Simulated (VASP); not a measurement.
Write the native input for VASP 6.6.1 that does the following.

```yaml
Task: single point
Functional: PBE
Dispersion: D3(BJ)
Potentials_or_basis: VASP PAW PBE potentials, release 64 (Ge_d, Sn_d, Si)
Cutoff: 410 eV
k_mesh: 6 × 6 × 1
Occupations: gaussian, width 0.05 eV
Spin: collinear spin
Starting_moments: "[0.0, 0.0, 2.0] μB"
Dipole_correction: yes
Further_INCAR_settings: ALGO = Normal; EDIFF = 1e-06; NBANDS = 27; NELMDL = -8
```

The structure of SiSnGe lies in POSCAR:

```
SiSnGe
1.0
    4.3384063333      0.0000000000      0.0000000000
   -2.1692031666      3.7571700966      0.0000000000
    0.0000000000      0.0000000000     16.2770937216
Ge Sn Si
1 1 1
Direct
    0.3333333333      0.6666666667      0.2934856679
    0.6666666667      0.3333333333      0.2457441155
    0.7777777778      0.7777777778      0.3896902005
```

These files were run (other wordings do the same):

INCAR

```
SYSTEM = SiSnGe
PREC     = Accurate       ! precision mode
ENCUT    = 410            ! plane-wave cutoff, eV
EDIFF    = 1E-6           ! SCF threshold, eV
ISMEAR   = 0              ! smearing method
SIGMA    = 0.05           ! smearing width, eV
LREAL    = .False.        ! projectors in reciprocal space
LASPH    = .True.         ! aspherical terms in the spheres
NELM     = 200            ! most SCF steps
ALGO     = Normal         ! electronic algorithm
ISIF     = 2              ! what is computed and relaxed
LWAVE    = .False.        ! write WAVECAR
LCHARG   = .False.        ! write CHGCAR
ISPIN    = 2              ! spin polarisation
MAGMOM   = 0 0 2          ! initial moments
LORBIT   = 11             ! projections on sites
LDIPOL   = .True.       
IDIPOL   = 3            
DIPOL    = 0.5 0.5 0.310
GGA      = PE             ! functional
IVDW     = 12             ! dispersion correction
NBANDS   = 27             ! bands
GGA_COMPAT= .False.      
NELMDL   = -8
```

KPOINTS

```
regular mesh
0
Gamma
  6 6 1
  0 0 0
```

Potentials or basis: VASP PAW PBE potentials, release 64 (Ge_d, Sn_d, Si).

Command:

```sh
$ cat potpaw_PBE.64/Ge_d/POTCAR potpaw_PBE.64/Sn_d/POTCAR potpaw_PBE.64/Si/POTCAR > POTCAR
$ mpirun -np 1 vasp_std > vasp.out
```

It gave:

```yaml
Largest_force: 1.221 eV/Å
Band_gap_on_the_k_mesh: zero (filled and empty bands overlap)
Net_moment: 0.00 μB per cell
Valence_electrons_inside_the_program's_atomic_spheres: Ge 12.41; Sn 12.31; Si 1.55
Dispersion_energy_per_atom: -0.194 eV
```

Caveat: spin-orbit coupling is left out, which moves the levels of the heavy elements.

It took 8.1 min on 1 thread of Oxide Virtual Turin-like Processor, on a shared host, peak memory 0.43 GiB.
